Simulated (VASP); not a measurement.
Wanted: the native input for a VASP 6.6.1 run.

* Task: single point
* Functional: PBE
* Potentials or basis: VASP PAW PBE potentials, release 64 (Rb_sv, Cl)
* Cutoff: 500 eV
* k mesh: 6 × 6 × 6
* Occupations: gaussian, width 0.1 eV
* Spin: no spin polarisation
* Dipole correction: no
* Further INCAR settings: ALGO = Normal; EDIFF = 1e-06; NBANDS = 15

The structure of RbCl lies in POSCAR:

```
RbCl
1.0
    0.0000000000      3.3763560514      3.3763560514
    3.3763560514      0.0000000000      3.3763560514
    3.3763560514      3.3763560514      0.0000000000
Rb Cl
1 1
Direct
    0.0000000000      0.0000000000      0.0000000000
    0.5000000000      0.5000000000      0.5000000000
```

One way to write it, as run:

INCAR

```
SYSTEM = RbCl
PREC = Accurate
ENCUT = 500
EDIFF = 1E-6
ISMEAR = 0
SIGMA = 0.1
LREAL = .FALSE.
LASPH = .TRUE.
NELM = 120
ALGO = Normal
ISIF = 2
LWAVE = .FALSE.
LCHARG = .FALSE.
GGA = PE
NBANDS = 15
GGA_COMPAT = .FALSE.
```

KPOINTS

```
regular mesh
0
G
  6 6 6
  0 0 0
```

Potentials or basis: VASP PAW PBE potentials, release 64 (Rb_sv, Cl).

Run with:

```console
$ cat potpaw_PBE.64/Rb_sv/POTCAR potpaw_PBE.64/Cl/POTCAR > POTCAR
$ mpirun -np 1 vasp_std > vasp.out
```

Results of the run:

| Item | Value |
| --- | --- |
| Pressure | -0.3 GPa |
| Band gap on the k mesh | 4.76 eV |

Run time: 20 s on 1 thread of Intel(R) Xeon(R) Platinum 8488C (Sapphire Rapids) (shared host), peak memory 0.2 GiB.
